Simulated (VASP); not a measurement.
# Cu in VASP: notebook

The runs below take Cu through relaxation of the atoms, single point, with LDA.

Program: VASP 6.6.1. These are calculated values, not measurements. Logs are shortened: lines on timing, memory, paths and dates and some standing lists are left out, and cuts for length are marked.

## 1. The cell of the first run

The cell holds a slab with vacuum, 5 atoms: a = 2.488 Å, b = 2.488 Å, c = 23.036 Å, α = 90.00°, β = 90.00°, γ = 90.00°.

## 2. Relaxation of the atoms, LDA

INCAR reads:

```
PREC = Accurate
ENCUT = 520
EDIFF = 1E-6
ISMEAR = -1
SIGMA = 0.1
LREAL = False
LASPH = True
NELM = 100
ALGO = Normal
ISIF = 2
LWAVE = False
LCHARG = False
LDIPOL = True
IDIPOL = 3
DIPOL = 0.5 0.5 0.500
GGA = CA
IBRION = 2
NSW = 60
EDIFFG = -0.01
```

KPOINTS reads:

```
Automatic mesh
0
Gamma
  13 13 1
```

POSCAR reads:

```
Cu
1.0
    2.4876687211      0.0000000000      0.0000000000
    0.0000000000      2.4876687211      0.0000000000
    0.0000000000      0.0000000000     23.0362000000
Cu
5
Direct
    0.0000000000      0.0000000000      0.3472797232
    0.5000000000      0.5000000000      0.4236398614
    0.0000000000      0.0000000000      0.5000000000
    0.5000000000      0.5000000000      0.5763601386
    0.0000000000      0.0000000000      0.6527202768
```

Potentials or basis: VASP PAW LDA potentials, release 64 (Cu).

Command:

```bash
$ cat potpaw_LDA.64/Cu/POTCAR > POTCAR
$ mpirun -np 1 vasp_std > vasp.out
```

OUTCAR:

```text
PREC = Accurate
   ENCUT = 520
   EDIFF = 1E-6
   ISMEAR = -1
   LREAL = False
   LASPH = True
   NELM = 100
   ISIF = 2
   GGA = CA
   IBRION = 2
   NSW = 60
   EDIFFG = -0.01

 ion  position               nearest neighbor table
   1  0.000  0.000  0.347-   2 2.49   2 2.49   2 2.49   2 2.49
   2  0.500  0.500  0.424-   1 2.49   1 2.49   1 2.49   1 2.49   3 2.49   3 2.49   3 2.49   3 2.49

   3  0.000  0.000  0.500-   2 2.49   4 2.49   2 2.49   4 2.49   2 2.49   4 2.49   2 2.49   4 2.49

   4  0.500  0.500  0.576-   5 2.49   5 2.49   5 2.49   5 2.49   3 2.49   3 2.49   3 2.49   3 2.49

   5  0.000  0.000  0.653-   4 2.49   4 2.49   4 2.49   4 2.49

  LATTYP: Found a simple tetragonal cell.
 ALAT       =     2.4876687211
 C/A-ratio  =     9.2601558257

  Lattice vectors:

 A1 = (   2.4876687211,   0.0000000000,   0.0000000000)
 A2 = (   0.0000000000,   2.4876687211,   0.0000000000)
 A3 = (   0.0000000000,   0.0000000000,  23.0362000000)

Analysis of symmetry for initial positions (statically):
=====================================================================
 Subroutine PRICEL returns:
 Original cell was already a primitive cell.

 Routine SETGRP: Setting up the symmetry group for a
 simple tetragonal supercell.

 Subroutine GETGRP returns: Found 16 space group operations
 (whereof 16 operations were pure point group operations)
 out of a pool of 16 trial point group operations.

The static configuration has the point symmetry D_4h.

Analysis of symmetry for dynamics (positions and initial velocities):
=====================================================================
 Subroutine PRICEL returns:
 Original cell was already a primitive cell.

 Routine SETGRP: Setting up the symmetry group for a
 simple tetragonal supercell.

 Subroutine GETGRP returns: Found 16 space group operations
 (whereof 16 operations were pure point group operations)
 out of a pool of 16 trial point group operations.

The dynamic configuration has the point symmetry D_4h.

 Subroutine INISYM returns: Found 16 space group operations
 (whereof 16 operations are pure point group operations),
 and found     1 'primitive' translations

----------------------------------------------------------------------------------------

                                     Primitive cell

  volume of cell :     142.5594

  direct lattice vectors                    reciprocal lattice vectors
     2.487668721  0.000000000  0.000000000     0.401982785  0.000000000  0.000000000
     0.000000000  2.487668721  0.000000000     0.000000000  0.401982785  0.000000000
     0.000000000  0.000000000 23.036200000     0.000000000  0.000000000  0.043409937

  length of vectors
     2.487668721  2.487668721 23.036200000     0.401982785  0.401982785  0.043409937

  position of ions in fractional coordinates (direct lattice)
     0.000000000  0.000000000  0.347279723
     0.500000000  0.500000000  0.423639861
     0.000000000  0.000000000  0.500000000
     0.500000000  0.500000000  0.576360139
     0.000000000  0.000000000  0.652720277

  ion indices of the primitive-cell ions
   primitive index   ion index
                 1           1
                 2           2
                 3           3
                 4           4
                 5           5

----------------------------------------------------------------------------------------

 KPOINTS: Automatic mesh

Automatic generation of k-mesh.
 Grid dimensions read from file:
 generate k-points for:   13   13    1

 Generating k-lattice:

  Cartesian coordinates                     Fractional coordinates (reciprocal lattice)
     0.030921753  0.000000000  0.000000000     0.076923077  0.000000000  0.000000000
     0.000000000  0.030921753  0.000000000     0.000000000  0.076923077  0.000000000
     0.000000000  0.000000000  0.043409937     0.000000000  0.000000000  1.000000000

  Length of vectors
     0.030921753  0.030921753  0.043409937

  Shift w.r.t. Gamma in fractional coordinates (k-lattice)
     0.000000000  0.000000000  0.000000000

 Subroutine IBZKPT returns following result:
 ===========================================

 Found     28 irreducible k-points:

 Following reciprocal coordinates:
            Coordinates               Weight
  0.000000  0.000000  0.000000      1.000000
  0.076923  0.000000  0.000000      4.000000
  0.153846  0.000000  0.000000      4.000000
  0.230769  0.000000  0.000000      4.000000
  0.307692  0.000000  0.000000      4.000000
  0.384615  0.000000  0.000000      4.000000
[... 16 lines left out ...]
  0.307692  0.307692  0.000000      4.000000
  0.384615  0.307692  0.000000      8.000000
 [... further k-points ...]
   k-points           NKPTS =     28   k-points in BZ     NKDIM =     28   number of bands    NBANDS=     33
   number of dos      NEDOS =    301   number of ions     NIONS =      5
   total plane-waves  NPLWV =  72000
   dimension x,y,z NGX =    20 NGY =   20 NGZ =  180
   dimension x,y,z NGXF=    40 NGYF=   40 NGZF=  360
   ions per type =               5
   NGX,Y,Z   is equivalent  to a cutoff of  13.37, 13.37, 12.99 a.u.
   NGXF,Y,Z  is equivalent  to a cutoff of  26.73, 26.73, 25.98 a.u.
 SYSTEM =  unknown system
   PREC   = accura    normal or accurate (medium, high low for compatibility)
   ISTART =      0    job   : 0-new  1-cont  2-samecut
   ICHARG =      2    charge: 1-file 2-atom 10-const
   ISPIN  =      1    spin polarized calculation?
   LNONCOLLINEAR =      F non collinear calculations
   LSORBIT =      F    spin-orbit coupling
   LASPH  =      T    aspherical Exc in radial PAW
   ENCUT  =  520.0 eV  38.22 Ry    6.18 a.u.   4.63  4.63 42.83*2*pi/ulx,y,z
   NELM   =    100;   NELMIN=  2; NELMDL= -5     # of ELM steps
   EDIFF  = 0.1E-05   stopping-criterion for ELM
   LREAL  =      F    real-space projection
   EDIFFG = -.1E-01   stopping-criterion for IOM
   NSW    =     60    number of steps for IOM
   IBRION =      2    ionic relax: 0-MD 1-quasi-New 2-CG
   NFREE  =      1    steps in history (QN), initial steepest desc. (CG)
   ISIF   =      2    stress and relaxation
   ISYM   =      2    0-nonsym 1-usesym 2-fastsym
   POTIM  = 0.5000    time-step for ionic-motion
   TEBEG  =    0.0;   TEEND  =   0.0 temperature during run
   PSTRESS=    0.0 pullay stress
   NELECT =      55.0000    total number of electrons
   NUPDOWN=      -1.0000    fix difference up-down
   EMIN   =  10.00;   EMAX   =-10.00  energy-range for DOS
   EFERMI =   0.00;   METHOD = LEGACY
   ISMEAR =    -1;   SIGMA  =   0.10  broadening in eV -4-tet -1-fermi 0-gaus
   EFERMI_NEDOS =   21; number of points for ismear=-14 and -15
   IALGO  =     38    algorithm
   IMIX   =      4    mixing-type and parameters
     AMIX     =   0.40;   BMIX     =  1.00
     AMIX_MAG =   1.60;   BMIX_MAG =  1.00
  volume/ion in A,a.u.               =      28.51       192.41
  Fermi-wavevector in a.u.,A,eV,Ry     =   1.191783  2.252143 19.324981  1.420346
  Thomas-Fermi vector in A             =   2.327836
   LORBIT       =      0    0 simple, 1 ext, 2 COOP (PROOUT), +10 PAW based schemes
   GGA     = CA    functional components
   LHFCALC =     F    Hartree Fock is set to
   AEXX    =    0.0000 exact exchange contribution
   IVDW    =     0    specifies the selected vdW correction
   LEPSILON=     F    determine dielectric tensor
   LRPA    =     F    only Hartree local field effects (RPA)
 conjugate gradient relaxation of ions
 non-spin polarized calculation
  energy-cutoff  :      520.00
  volume of cell :      142.56
 maximum number of plane-waves:      3907
 NGX is ok and might be reduce to    20

--------------------------------------- Ionic step        1  -------------------------------------------

 number of electron      55.0000064 magnetization

 Free energy of the ion-electron system (eV)
  ---------------------------------------------------
  ext. energy  EPLUGINS =         0.00000000
  ---------------------------------------------------
  free energy    TOTEN  =       -22.04269817 eV

  energy without entropy =      -21.99492204  energy(sigma->0) =      -22.01881011

------------------------ aborting loop because EDIFF is reached ----------------------------------------

  FORCE on cell =-STRESS in cart. coord.  units (eV):
  Direction    XX          YY          ZZ          XY          YZ          ZX
  --------------------------------------------------------------------------------------
  -------------------------------------------------------------------------------------
  Total       -1.8468134     -1.8468134     -0.6074699      0.0000000      0.0000000      0.0000000
  in kB      -20.7557130    -20.7557130     -6.8271493      0.0000000      0.0000000      0.0000000
  external PRESSURE =     -16.1128584 kB  Pullay stress =       0.0000000 kB
[... 182 lines left out ...]
--------------------------------------- Ionic step        6  -------------------------------------------

 number of electron      55.0000066 magnetization

 dipolmoment           0.000000      0.000000     -0.000000 electrons x Angstroem

------------------------ aborting loop because EDIFF is reached ----------------------------------------

  FORCE on cell =-STRESS in cart. coord.  units (eV):
  Direction    XX          YY          ZZ          XY          YZ          ZX
  --------------------------------------------------------------------------------------
  -------------------------------------------------------------------------------------
  Total       -1.5101607     -1.5101607     -0.1906136      0.0000000      0.0000000     -0.0000000
  in kB      -16.9721874    -16.9721874     -2.1422423      0.0000000      0.0000000     -0.0000000
  external PRESSURE =     -12.0288724 kB  Pullay stress =       0.0000000 kB
[... 26 lines left out ...]
--------------------------------------- Ionic step        7  -------------------------------------------

 number of electron      55.0000071 magnetization

 dipolmoment           0.000000      0.000000      0.000000 electrons x Angstroem

 Free energy of the ion-electron system (eV)
  ---------------------------------------------------
  ext. energy  EPLUGINS =         0.00000000
  ---------------------------------------------------
  free energy    TOTEN  =       -22.05442704 eV

  energy without entropy =      -22.00790709  energy(sigma->0) =      -22.03116707

 E-fermi :   0.2480     XC(G=0):  -6.0349

 val. band max:        0.1447351813   @ k =   0.4615   0.1538   0.0000
 cond. band min:       0.3306159020   @ k =   0.3846   0.3077   0.0000
 fundamental gap:      0.1858807207
 Fermi energy:         0.2479782762

 k-point     1 :       0.0000    0.0000    0.0000
  band No.  band energies     occupation
      1      -9.3223      2.00000
      2      -8.1364      2.00000
      3      -6.3458      2.00000
      4      -5.0958      2.00000
      5      -5.0391      2.00000
      6      -4.5526      2.00000
[... 853 lines left out ...]
     32       6.3962      0.00000
     33       7.5000      0.00000

 [... further k-points ...]

------------------------ aborting loop because EDIFF is reached ----------------------------------------

 vacuum level on the upper side and lower side of the slab       (xc-potential included)        -0.009        -0.009

  FORCE on cell =-STRESS in cart. coord.  units (eV):
  Direction    XX          YY          ZZ          XY          YZ          ZX
  --------------------------------------------------------------------------------------
  -------------------------------------------------------------------------------------
  Total       -1.3938078     -1.3938078     -0.0086639      0.0000000      0.0000000      0.0000000
  in kB      -15.6645361    -15.6645361     -0.0973703      0.0000000      0.0000000      0.0000000
  external PRESSURE =     -10.4754808 kB  Pullay stress =       0.0000000 kB
[... 20 lines left out ...]
  FREE ENERGIE OF THE ION-ELECTRON SYSTEM (eV)
  ---------------------------------------------------
  free  energy   TOTEN  =       -22.0544270442 eV

  energy  without entropy=      -22.0079070917  energy(sigma->0) =      -22.03116707

 reached required accuracy - stopping structural energy minimisation

 vacuum level on the upper side and lower side of the slab         5.097         5.097
```

Run time: 11 min. Hardware: 1 thread of Intel Xeon 8481C, shared host; peak memory 0.26 GiB.

What came out:

```
Free energy                  : -22.0544 eV
Energy gained by relaxing    : 2.3 meV/atom
Ionic steps                  : 7
Largest force after relaxing : 0.008 eV/Å
Band gap on the k mesh       : zero (an odd number of electrons rules out a gap without spin polarisation)
```

Forces in eV/Å, atoms in the order of the input:
```
Cu   0.000  0.000 -0.008
Cu   0.000  0.000  0.001
Cu   0.000  0.000  0.000
Cu   0.000  0.000 -0.001
Cu   0.000  0.000  0.008
```

Step by step:
```tsv
step	energy change (eV)	largest force (eV/Å)	pressure (GPa)
1	0.0000	0.2762	-1.61
2	-0.0088	0.1183	-1.42
3	-0.0111	0.0288	-1.33
4	-0.0111	0.0316	-1.30
5	-0.0112	0.0267	-1.28
6	-0.0115	0.0158	-1.20
7	-0.0117	0.0079	-1.05
```

Final structure:
```
Cu
1.0
     2.48767    0.00000    0.00000
     0.00000    2.48767    0.00000
     0.00000    0.00000   23.03620
Cu
5
Direct
  0.00000 0.00000 0.34889
  0.50000 0.50000 0.42309
  0.00000 0.00000 0.50000
  0.50000 0.50000 0.57691
  0.00000 0.00000 0.65111
```

## 3. Single point, LDA

INCAR reads:

```
SYSTEM = Cu
ALGO = Normal
EDIFF = 1E-6
ENCUT = 520
GGA = CA
ISIF = 2
ISMEAR = -1
LASPH = .TRUE.
LCHARG = .TRUE.
LELF = .TRUE.
LREAL = .FALSE.
LVHAR = .TRUE.
LWAVE = .FALSE.
NBANDS = 36
NELM = 100
PREC = Accurate
SIGMA = 0.1
```

KPOINTS reads:

```
k-points
0
G
  13 13 1
  0 0 0
```

POSCAR reads:

```
Cu
1.0
    2.4876687211      0.0000000000      0.0000000000
    0.0000000000      2.4876687211      0.0000000000
    0.0000000000      0.0000000000     23.0362000000
Cu
5
Direct
    0.0000000000      0.0000000000      0.3493743142
    0.5000000000      0.5000000000      0.4233152411
    0.0000000000      0.0000000000      0.4999999994
    0.5000000000      0.5000000000      0.5766847585
    0.0000000000      0.0000000000      0.6506256868
```

Potentials or basis: VASP PAW LDA potentials, release 64 (Cu).

Command:

```bash
$ cat potpaw_LDA.64/Cu/POTCAR > POTCAR
$ mpirun -np 1 vasp_std > vasp.out
```

It took 7 min on 1 thread of Oxide Virtual Turin-like, shared host; peak memory 0.23 GiB.

It converged, with:

```yaml
Free_energy: -22.0539 eV
Largest_force: 0.040 eV/Å
Band_gap_on_the_k_mesh: zero (an odd number of electrons rules out a gap without spin polarisation)
```

Forces in eV/Å, atoms in the order of the input:
```
Cu   0.000  0.000 -0.040
Cu   0.000  0.000  0.006
Cu   0.000  0.000  0.000
Cu   0.000  0.000 -0.006
Cu   0.000  0.000  0.040
```

Levels at points of the mesh, in eV from the Fermi level:
| k point | band 24 | band 25 | band 26 | band 27 | band 28 | band 29 | band 30 | band 31 | band 32 | band 33 |
| --- | --- | --- | --- | --- | --- | --- | --- | --- | --- | --- |
| (0.00, 0.00, 0.00) | -1.76 | -1.76 | -1.58 | -1.57 | -1.57 | -1.57 | -0.12 | 1.19 | 4.57 | 4.97 |

Caveat: there is no dipole correction, which matters where the two faces differ.

The gap in the log of VASP goes by the Fermi energy; the results here count the filled bands.